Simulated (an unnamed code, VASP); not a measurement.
# Ge in VASP and in the unnamed code

File INCAR:

```
ALGO = Normal
DIPOL = 0.5 0.5 0.500
EDIFF = 1E-7
ENCUT = 520
IDIPOL = 3
ISIF = 2
ISMEAR = 0
LASPH = True
LCHARG = False
LDIPOL = True
LREAL = False
LWAVE = False
NBANDS = 21
NELM = 80
PREC = Accurate
SIGMA = 0.1
```

Contents of KPOINTS:

```
k-points
0
Gamma
  12 12 1
```

The input POSCAR:

```
Ge
1.0
    3.7680000000      0.0000000000      0.0000000000
   -1.8840000000      3.2631837215      0.0000000000
    0.0000000000      0.0000000000     28.0000000000
Ge
2
Direct
    0.3333333333      0.6666666667      0.5101964286
    0.6666666667      0.3333333333      0.4898035714
```

Input for the unnamed code:

```yaml
crystal:
  lattice:
    - [3.768, 0.0, 0.0]
    - [-1.884, 3.2631837215, 0.0]
    - [0.0, 0.0, 28.0]
  atoms:
    - { symbol: Ge, position: [0.3333333333, 0.6666666667, 0.5101964286] }
    - { symbol: Ge, position: [0.6666666667, 0.3333333333, 0.4898035714] }
  periodic: [true, true, false]
basis:
  ecutwfc: 420
kpoints:
  mp_grid: { grid: [12, 12, 1] }
hamiltonian:
  xc: lda
  pseudopotentials: { kind: paw, paw: { folder: soft_1 } }
scf:
  occupations: { method: gaussian, width: 0.1 }
output:
  forces: true
  stress: true
  eigenvalues: true
```

Alike in both runs: task single point; functional LDA; k mesh 12 × 12 × 1; occupations gaussian, width 0.1 eV; no spin polarisation.

|  | VASP | unnamed code |
| --- | --- | --- |
| version | VASP 6.6.1 | unnamed code |
| potentials or method | VASP PAW LDA potentials, release 64 (Ge_d), cutoff 520 eV | scalar-relativistic, plane waves, PAW |
| valence electrons in the cell | 28 | 28 |

|  | VASP | unnamed code | unnamed code less VASP |
| --- | --- | --- | --- |
| gap on the k mesh at the Fermi level (eV) | none | none | - |
| rms of the force components (eV/Å) | 0.368 | 0.359 | -0.0089 |

LDA's correlation is that of Perdew and Zunger in VASP and of Perdew and Wang (1992) in the unnamed code. Atom by atom the forces differ by 0.009 eV/Å (rms over components). A gap of «none» marks a metal or a gap that the smearing closes.

Time and hardware:

- unnamed code: 5.7 s of wall time on 1 thread of an Arm Neoverse V2, started by `dft run input.yaml --threads 1 --pin off --max-ram 3072MiB --backend cpu --events-out ev --progress --plain --runs-dir out`.

Each time is that of a single run on a shared host, so it is rough. A time includes anything else that the run computed. The unnamed code was a development build. These times show the scale of the cost.
